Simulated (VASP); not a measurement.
# Mg3SiO (Pm-3m) in VASP: settings compared

Mg3SiO is run at these levels: LDA, r2SCAN; tasks: relaxation of cell and atoms, single point.

Program: VASP 6.6.1. These are calculated values, not measurements. Logs are shortened: lines on timing, memory, paths and dates and some standing lists are left out, and cuts for length are marked.

## (1) The cell of the first run

Symmetry: Pm-3m, No. 221, cubic system. Conventional cell: a = 4.221 Å, b = 4.221 Å, c = 4.221 Å, α = 90.00°, β = 90.00°, γ = 90.00°. Si (site symmetry m-3m) has 12 Mg at 2.98 Å and 8 O at 3.66 Å within 3.9 Å. O (site symmetry m-3m) has 6 Mg at 2.11 Å within 2.8 Å. Mg (site symmetry 4/mmm) has 2 O at 2.11 Å within 2.8 Å.

## (2) Relaxation of cell and atoms, LDA

INCAR reads:

```
SYSTEM = Mg3SiO
PREC = Accurate ; ENCUT = 840
EDIFF = 1E-7 ; ISMEAR = -1
SIGMA = 0.02 ; LREAL = .False.
LASPH = .True. ; NELM = 120
ALGO = Normal ; ISIF = 3
LWAVE = .False. ; LCHARG = .False.
GGA = CA ; IBRION = 2
NSW = 80 ; EDIFFG = -0.005
GGA_COMPAT = .False. ; NELMIN = 4
```

KPOINTS reads:

```
Automatic mesh
0
Gamma
  6 6 6
  0 0 0
```

POSCAR reads:

```
Mg3SiO
1.0
    4.2206344812      0.0000000000      0.0000000000
    0.0000000000      4.2206344812      0.0000000000
    0.0000000000      0.0000000000      4.2206344812
Si O Mg
1 1 3
Direct
    0.0000000000      0.0000000000      0.0000000000
    0.5000000000      0.5000000000      0.5000000000
    0.5000000000      0.5000000000      0.0000000000
    0.5000000000      0.0000000000      0.5000000000
    0.0000000000      0.5000000000      0.5000000000
```

Potentials or basis: VASP PAW LDA potentials, release 64 (Si, O, Mg_sv).

The run is started by

```sh
$ cat potpaw_LDA.64/Si/POTCAR potpaw_LDA.64/O/POTCAR potpaw_LDA.64/Mg_sv/POTCAR > POTCAR
$ mpirun -np 1 vasp_std > vasp.out
```

OUTCAR:

```text
SYSTEM = Mg3SiO
   PREC = Accurate
   ENCUT = 840
   EDIFF = 1E-7
   ISMEAR = -1
   LREAL = .False.
   LASPH = .True.
   NELM = 120
   ISIF = 3
   GGA = CA
   IBRION = 2
   NSW = 80
   EDIFFG = -0.005
   NELMIN = 4

 ion  position               nearest neighbor table
   1  0.000  0.000  0.000-
   2  0.500  0.500  0.500-   3 2.11   4 2.11   5 2.11   3 2.11   4 2.11   5 2.11
   3  0.500  0.500  0.000-   2 2.11   2 2.11
   4  0.500  0.000  0.500-   2 2.11   2 2.11
   5  0.000  0.500  0.500-   2 2.11   2 2.11

  LATTYP: Found a simple cubic cell.
 ALAT       =     4.2206344812

  Lattice vectors:

 A1 = (   4.2206344812,   0.0000000000,   0.0000000000)
 A2 = (   0.0000000000,   4.2206344812,   0.0000000000)
 A3 = (   0.0000000000,   0.0000000000,   4.2206344812)

Analysis of symmetry for initial positions (statically):
=====================================================================
 Subroutine PRICEL returns:
 Original cell was already a primitive cell.

 Routine SETGRP: Setting up the symmetry group for a
 simple cubic supercell.

 Subroutine GETGRP returns: Found 48 space group operations
 (whereof 48 operations were pure point group operations)
 out of a pool of 48 trial point group operations.

The static configuration has the point symmetry O_h .

Analysis of symmetry for dynamics (positions and initial velocities):
=====================================================================
 Subroutine PRICEL returns:
 Original cell was already a primitive cell.

 Routine SETGRP: Setting up the symmetry group for a
 simple cubic supercell.

 Subroutine GETGRP returns: Found 48 space group operations
 (whereof 48 operations were pure point group operations)
 out of a pool of 48 trial point group operations.

The dynamic configuration has the point symmetry O_h .

 Subroutine INISYM returns: Found 48 space group operations
 (whereof 48 operations are pure point group operations),
 and found     1 'primitive' translations

----------------------------------------------------------------------------------------

                                     Primitive cell

  volume of cell :      75.1854

  direct lattice vectors                    reciprocal lattice vectors
     4.220634481  0.000000000  0.000000000     0.236931202  0.000000000  0.000000000
     0.000000000  4.220634481  0.000000000     0.000000000  0.236931202  0.000000000
     0.000000000  0.000000000  4.220634481     0.000000000  0.000000000  0.236931202

  length of vectors
     4.220634481  4.220634481  4.220634481     0.236931202  0.236931202  0.236931202

  position of ions in fractional coordinates (direct lattice)
     0.000000000  0.000000000  0.000000000
     0.500000000  0.500000000  0.500000000
     0.500000000  0.500000000  0.000000000
     0.500000000  0.000000000  0.500000000
     0.000000000  0.500000000  0.500000000

  ion indices of the primitive-cell ions
   primitive index   ion index
                 1           1
                 2           2
                 3           3
                 4           4
                 5           5

----------------------------------------------------------------------------------------

 KPOINTS: Automatic mesh

Automatic generation of k-mesh.
 Grid dimensions read from file:
 generate k-points for:    6    6    6

 Generating k-lattice:

  Cartesian coordinates                     Fractional coordinates (reciprocal lattice)
     0.039488534  0.000000000  0.000000000     0.166666667  0.000000000  0.000000000
     0.000000000  0.039488534  0.000000000     0.000000000  0.166666667  0.000000000
     0.000000000  0.000000000  0.039488534     0.000000000  0.000000000  0.166666667

  Length of vectors
     0.039488534  0.039488534  0.039488534

  Shift w.r.t. Gamma in fractional coordinates (k-lattice)
     0.000000000  0.000000000  0.000000000

 Subroutine IBZKPT returns following result:
 ===========================================

 Found     20 irreducible k-points:

 Following reciprocal coordinates:
            Coordinates               Weight
  0.000000  0.000000  0.000000      1.000000
  0.166667  0.000000  0.000000      6.000000
  0.333333  0.000000  0.000000      6.000000
  0.500000  0.000000  0.000000      3.000000
  0.166667  0.166667  0.000000     12.000000
  0.333333  0.166667  0.000000     24.000000
[... 12 lines left out ...]
  0.500000  0.500000  0.333333      6.000000
  0.500000  0.500000  0.500000      1.000000
   k-points           NKPTS =     20   k-points in BZ     NKDIM =     20   number of bands    NBANDS=     24
   number of dos      NEDOS =    301   number of ions     NIONS =      5
   total plane-waves  NPLWV =  64000
   dimension x,y,z NGX =    40 NGY =   40 NGZ =   40
   dimension x,y,z NGXF=    80 NGYF=   80 NGZF=   80
   ions per type =               1   1   3
   NGX,Y,Z   is equivalent  to a cutoff of  15.76, 15.76, 15.76 a.u.
   NGXF,Y,Z  is equivalent  to a cutoff of  31.51, 31.51, 31.51 a.u.
 SYSTEM =  Mg3SiO
   PREC   = accura    normal or accurate (medium, high low for compatibility)
   ISTART =      0    job   : 0-new  1-cont  2-samecut
   ICHARG =      2    charge: 1-file 2-atom 10-const
   ISPIN  =      1    spin polarized calculation?
   LNONCOLLINEAR =      F non collinear calculations
   LSORBIT =      F    spin-orbit coupling
   LASPH  =      T    aspherical Exc in radial PAW
   ENCUT  =  840.0 eV  61.74 Ry    7.86 a.u.   9.97  9.97  9.97*2*pi/ulx,y,z
   NELM   =    120;   NELMIN=  4; NELMDL= -5     # of ELM steps
   EDIFF  = 0.1E-06   stopping-criterion for ELM
   LREAL  =      F    real-space projection
   EDIFFG = -.5E-02   stopping-criterion for IOM
   NSW    =     80    number of steps for IOM
   IBRION =      2    ionic relax: 0-MD 1-quasi-New 2-CG
   NFREE  =      1    steps in history (QN), initial steepest desc. (CG)
   ISIF   =      3    stress and relaxation
   ISYM   =      2    0-nonsym 1-usesym 2-fastsym
   POTIM  = 0.5000    time-step for ionic-motion
   TEBEG  =    0.0;   TEEND  =   0.0 temperature during run
   PSTRESS=    0.0 pullay stress
   NELECT =      40.0000    total number of electrons
   NUPDOWN=      -1.0000    fix difference up-down
   EMIN   =  10.00;   EMAX   =-10.00  energy-range for DOS
   EFERMI =   0.00;   METHOD = LEGACY
   ISMEAR =    -1;   SIGMA  =   0.02  broadening in eV -4-tet -1-fermi 0-gaus
   EFERMI_NEDOS =   21; number of points for ismear=-14 and -15
   IALGO  =     38    algorithm
   IMIX   =      4    mixing-type and parameters
     AMIX     =   0.40;   BMIX     =  1.00
     AMIX_MAG =   1.60;   BMIX_MAG =  1.00
  volume/ion in A,a.u.               =      15.04       101.48
  Fermi-wavevector in a.u.,A,eV,Ry     =   1.326530  2.506778 23.941926  1.759682
  Thomas-Fermi vector in A             =   2.455910
   LORBIT       =      0    0 simple, 1 ext, 2 COOP (PROOUT), +10 PAW based schemes
   GGA     = CA    functional components
   LHFCALC =     F    Hartree Fock is set to
   AEXX    =    0.0000 exact exchange contribution
   IVDW    =     0    specifies the selected vdW correction
   LEPSILON=     F    determine dielectric tensor
   LRPA    =     F    only Hartree local field effects (RPA)
 conjugate gradient relaxation of ions
 non-spin polarized calculation
  energy-cutoff  :      840.00
  volume of cell :       75.19
 maximum number of plane-waves:      4224
 NGX is ok and might be reduce to    40

--------------------------------------- Ionic step        1  -------------------------------------------

 number of electron      39.9999939 magnetization

 Free energy of the ion-electron system (eV)
  ---------------------------------------------------
  ext. energy  EPLUGINS =         0.00000000
  ---------------------------------------------------
  free energy    TOTEN  =       -22.33420123 eV

  energy without entropy =      -22.33216085  energy(sigma->0) =      -22.33318104

------------------------ aborting loop because EDIFF is reached ----------------------------------------

  FORCE on cell =-STRESS in cart. coord.  units (eV):
  Direction    XX          YY          ZZ          XY          YZ          ZX
  --------------------------------------------------------------------------------------
  -------------------------------------------------------------------------------------
  Total       -2.1932418     -2.1932418     -2.1932418     -0.0000000      0.0000000      0.0000000
  in kB      -46.7373278    -46.7373278    -46.7373278     -0.0000000      0.0000000      0.0000000
  external PRESSURE =     -46.7373278 kB  Pullay stress =       0.0000000 kB

 VOLUME and BASIS-vectors are now :
 -----------------------------------------------------------------------------
  energy-cutoff  :      840.00
  volume of cell :       75.19
      direct lattice vectors                 reciprocal lattice vectors
     4.220634481  0.000000000  0.000000000     0.236931202  0.000000000  0.000000000
     0.000000000  4.220634481  0.000000000     0.000000000  0.236931202  0.000000000
     0.000000000  0.000000000  4.220634481     0.000000000  0.000000000  0.236931202
[... 40 lines left out ...]
 POSITION                                       TOTAL-FORCE (eV/Angst)
 -----------------------------------------------------------------------------------
      0.00000      0.00000      0.00000        -0.000000      0.000000      0.000000
      2.06566      2.06566      2.06566        -0.000000      0.000000      0.000000
      2.06566      2.06566      0.00000        -0.000000     -0.000000      0.000000
      2.06566      0.00000      2.06566         0.000000      0.000000      0.000000
     -0.00000      2.06566      2.06566         0.000000      0.000000      0.000000
 -----------------------------------------------------------------------------------
    total drift:                               -0.000000      0.000000     -0.000000

  FREE ENERGIE OF THE ION-ELECTRON SYSTEM (eV)
  ---------------------------------------------------
  free  energy   TOTEN  =       -22.3980692231 eV

  energy  without entropy=      -22.3977970362  energy(sigma->0) =      -22.39793313

--------------------------------------- Ionic step        3  -------------------------------------------

 number of electron      40.0000022 magnetization

 Free energy of the ion-electron system (eV)
  ---------------------------------------------------
  ext. energy  EPLUGINS =         0.00000000
  ---------------------------------------------------
  free energy    TOTEN  =       -22.39900537 eV

  energy without entropy =      -22.39863079  energy(sigma->0) =      -22.39881808

 E-fermi :   5.4745     XC(G=0): -10.5932

 val. band max:        5.3946361174   @ k =   0.5000   0.3333   0.0000
 cond. band min:       5.5401168432   @ k =   0.5000   0.5000   0.1667
 fundamental gap:      0.1454807258
 Fermi energy:         5.4744968519

 k-point     1 :       0.0000    0.0000    0.0000
  band No.  band energies     occupation
      1     -70.0725      2.00000
      2     -70.0611      2.00000
      3     -70.0611      2.00000
      4     -37.5931      2.00000
      5     -37.5931      2.00000
      6     -37.5931      2.00000
[... 16 lines left out ...]
     23       7.5260      0.00000
     24      11.1735      0.00000
[... 533 lines left out ...]
 POSITION                                       TOTAL-FORCE (eV/Angst)
 -----------------------------------------------------------------------------------
      0.00000      0.00000      0.00000        -0.000000      0.000000      0.000000
      2.07024      2.07024      2.07024        -0.000000      0.000000      0.000000
      2.07024      2.07024      0.00000        -0.000000     -0.000000      0.000000
      2.07024      0.00000      2.07024         0.000000      0.000000      0.000000
     -0.00000      2.07024      2.07024         0.000000      0.000000      0.000000
 -----------------------------------------------------------------------------------
    total drift:                               -0.000000      0.000000     -0.000000

  FREE ENERGIE OF THE ION-ELECTRON SYSTEM (eV)
  ---------------------------------------------------
  free  energy   TOTEN  =       -22.3990053681 eV

  energy  without entropy=      -22.3986307916  energy(sigma->0) =      -22.39881808

 reached required accuracy - stopping structural energy minimisation
```

Run time: 2.8 min. Hardware: 1 thread of Intel Xeon Platinum 8375C at 2.90GHz (Ice Lake), shared host; peak memory 0.24 GiB.

Results:

| Property | Result |
| --- | --- |
| Free energy | -22.3990 eV |
| Relaxed volume | 14.20 Å³/atom |
| Relaxed cell | a = 4.140 Å, b = 4.140 Å, c = 4.140 Å, α = 90.00°, β = 90.00°, γ = 90.00° |
| Space group after relaxing (to 0.1 Å) | Pm-3m (No. 221) |
| Energy gained by relaxing | 13.0 meV/atom |
| Ionic steps | 3 |
| Pressure after relaxing | 0.0 GPa |
| Band gap on the k mesh | 0.15 eV (least direct gap 0.63 eV) |

The path:
| step | energy change (eV) | largest force (eV/Å) | pressure (GPa) | volume (Å³) |
| --- | --- | --- | --- | --- |
| 1 | 0.0000 | 0.0000 | -4.67 | 75.19 |
| 2 | -0.0639 | 0.0000 | 0.64 | 70.51 |
| 3 | -0.0648 | 0.0000 | 0.01 | 70.98 |

Final structure:
```
CELL_PARAMETERS angstrom
4.14047 0.00000 0.00000
0.00000 4.14047 0.00000
0.00000 0.00000 4.14047
ATOMIC_POSITIONS crystal
Si 0.00000 0.00000 0.00000
O 0.50000 0.50000 0.50000
Mg 0.50000 0.50000 0.00000
Mg 0.50000 0.00000 0.50000
Mg 0.00000 0.50000 0.50000
```

Levels at points of the mesh, in eV from the valence-band top:
```tsv
k point	band 16	band 17	band 18	band 19	band 20	band 21	band 22	band 23	band 24
(0.00, 0.00, 0.00)	-6.44	-6.44	-0.36	-0.36	-0.36	0.65	0.65	2.13	5.78
(0.50, 0.00, 0.00)	-6.29	-5.48	-4.80	-0.61	-0.61	1.77	3.32	4.10	4.10
(0.50, 0.50, 0.00)	-7.30	-6.22	-2.63	-2.63	-0.30	0.33	2.60	3.00	3.00
(0.50, 0.50, 0.50)	-6.99	-6.38	-3.47	-3.47	-3.47	1.83	1.83	1.83	4.82
```

Caveat: semilocal functionals underestimate gaps, and a narrow one can read as zero. A k mesh can miss the band edges.

## (3) Single point, r2SCAN

This run uses another cell than the first one, of 14.65 Å³/atom.

POSCAR: that of step 2 with these lines changed.

```diff
@@ -2,5 +2,5 @@
 1.0
-    4.2206344812      0.0000000000      0.0000000000
-    0.0000000000      4.2206344812      0.0000000000
-    0.0000000000      0.0000000000      4.2206344812
+    4.1836345404      0.0000000000      0.0000000000
+    0.0000000000      4.1836345404      0.0000000000
+    0.0000000000      0.0000000000      4.1836345404
 Si O Mg
```

INCAR.step1 reads:

```
SYSTEM = Mg3SiO
ALGO = Normal
EDIFF = 1E-5
ENCUT = 920
GGA = PE
GGA_COMPAT = .FALSE.
ISMEAR = -1
LASPH = .TRUE.
LCHARG = .FALSE.
LREAL = .FALSE.
LWAVE = .TRUE.
NBANDS = 28
NELM = 120
PREC = Accurate
SIGMA = 0.02
```

INCAR.step2 reads:

```
SYSTEM = Mg3SiO
ALGO = Normal
EDIFF = 1E-6
ENCUT = 920
GGA_COMPAT = .FALSE.
ISIF = 2
ISMEAR = -1
ISTART = 1
LASPH = .TRUE.
LCHARG = .FALSE.
LMIXTAU = .TRUE.
LREAL = .FALSE.
LWAVE = .FALSE.
METAGGA = R2SCAN
NBANDS = 28
NELM = 120
PREC = Accurate
SIGMA = 0.02
```

KPOINTS reads:

```
k-points
0
G
  6 6 6
  0 0 0
```

Potentials or basis: VASP PAW PBE potentials, release 64 (Si, O, Mg_sv).

The run is started by

```sh
$ cat potpaw_PBE.64/Si/POTCAR potpaw_PBE.64/O/POTCAR potpaw_PBE.64/Mg_sv/POTCAR > POTCAR
$ cp INCAR.step1 INCAR
$ mpirun -np 1 vasp_std > vasp.out
$ cp INCAR.step2 INCAR
$ mpirun -np 1 vasp_std > vasp.out
```

OUTCAR:

```text
SYSTEM = Mg3SiO
   EDIFF = 1E-6
   ENCUT = 920
   ISIF = 2
   ISMEAR = -1
   ISTART = 1
   LASPH = .TRUE.
   LREAL = .FALSE.
   METAGGA = R2SCAN
   NELM = 120
   PREC = Accurate

 ion  position               nearest neighbor table
   1  0.000  0.000  0.000-
   2  0.500  0.500  0.500-   3 2.09   4 2.09   5 2.09   3 2.09   4 2.09   5 2.09
   3  0.500  0.500  0.000-   2 2.09   2 2.09
   4  0.500  0.000  0.500-   2 2.09   2 2.09
   5  0.000  0.500  0.500-   2 2.09   2 2.09

  LATTYP: Found a simple cubic cell.
[... 814 lines left out ...]
  --------------------------------------------------------------------------------------
  -------------------------------------------------------------------------------------
  Total        0.1666516      0.1666516      0.1666516     -0.0000000     -0.0000000      0.0000000
  in kB        3.6463547      3.6463547      3.6463547     -0.0000000     -0.0000000      0.0000000
  external PRESSURE =       3.6463547 kB  Pullay stress =       0.0000000 kB

 VOLUME and BASIS-vectors are now :
 -----------------------------------------------------------------------------
  energy-cutoff  :      920.00
  volume of cell :       73.23
      direct lattice vectors                 reciprocal lattice vectors
     4.183634540  0.000000000  0.000000000     0.239026614  0.000000000  0.000000000
     0.000000000  4.183634540  0.000000000     0.000000000  0.239026614  0.000000000
     0.000000000  0.000000000  4.183634540     0.000000000  0.000000000  0.239026614

 POSITION                                       TOTAL-FORCE (eV/Angst)
 -----------------------------------------------------------------------------------
      0.00000      0.00000      0.00000         0.000000      0.000000      0.000000
      2.09182      2.09182      2.09182         0.000000      0.000000      0.000000
      2.09182      2.09182      0.00000         0.000000      0.000000      0.000000
      2.09182      0.00000      2.09182         0.000000      0.000000      0.000000
      0.00000      2.09182      2.09182         0.000000      0.000000      0.000000
 -----------------------------------------------------------------------------------
    total drift:                                0.000000     -0.000000     -0.000000

  FREE ENERGIE OF THE ION-ELECTRON SYSTEM (eV)
  ---------------------------------------------------
  free  energy   TOTEN  =       -32.8746923390 eV

  energy  without entropy=      -32.8746642955  energy(sigma->0) =      -32.87467832
```

It took 3.5 min on 1 thread of Intel Xeon 6975P-C (Granite Rapids), shared host; peak memory 0.33 GiB.

What came out:

| Property | Result |
| --- | --- |
| Free energy | -32.8747 eV |
| Pressure | 0.4 GPa |
| Band gap on the k mesh | 0.23 eV |

Caveat: semilocal functionals underestimate gaps, and a narrow one can read as zero; the PAW data sets were made with another functional, which shifts forces and pressure a little. A k mesh can miss the band edges.
